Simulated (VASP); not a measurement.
## Rh: single point with r2SCAN

Crystal: Rh.

```
Rh
1.0
     0.00000    1.87303    1.93007
     1.87303    0.00000    1.93007
     1.87303    1.87303    0.00000
Rh
1
Direct
  0.00000 0.00000 0.00000
```

This cell differs from its parent crystal: strain -0.015 along x and y, +0.015 along z.

| Quantity | Value |
| --- | --- |
| Program | VASP 6.6.1 |
| Task | single point |
| Functional | r2SCAN |
| Potentials or basis | VASP PAW PBE potentials, release 64 (Rh_sv_GW) |
| Cutoff | 680 eV |
| k mesh | 22 × 22 × 22 |
| Occupations | gaussian, width 0.15 eV |
| Spin | no spin polarisation |

- Pressure: 4.0 GPa
- Band gap on the k mesh: zero (an odd number of electrons rules out a gap without spin polarisation)

Stress tensor (GPa, compression positive):
```
 6.62  0.00  0.00
 0.00  6.62  0.00
 0.00  0.00 -1.20
```

Levels at points of the mesh, in eV from the Fermi level:
| k point | band 4 | band 5 | band 6 | band 7 | band 8 | band 9 | band 10 | band 11 | band 12 | band 13 |
| --- | --- | --- | --- | --- | --- | --- | --- | --- | --- | --- |
| (0.00, 0.00, 0.00) | -47.81 | -8.26 | -3.46 | -3.11 | -3.11 | -1.30 | -0.88 | 16.47 | 21.56 | 22.51 |
| (0.50, 0.00, 0.00) | -47.91 | -6.44 | -3.52 | -3.17 | 0.53 | 0.69 | 0.90 | 9.28 | 16.05 | 21.92 |
| (0.50, 0.50, 0.00) | -48.09 | -6.66 | -6.28 | 0.56 | 1.06 | 1.06 | 3.07 | 12.52 | 14.44 | 14.44 |
| (0.50, 0.00, 0.50) | -48.11 | -6.68 | -6.30 | 0.52 | 0.93 | 1.24 | 3.74 | 13.38 | 13.70 | 14.06 |

It took 8.7 min on 1 thread of Intel(R) Xeon(R) Platinum 8259CL CPU @ 2.50GHz (Skylake/Cascade Lake), with other jobs on the host, peak memory 0.41 GiB.

Caveat: the cell differs from its parent crystal (strain -0.015 along x and y, +0.015 along z); the stress differs along the axes, from -1 to 7 GPa; the PAW data sets were made with another functional, which shifts forces and pressure a little.
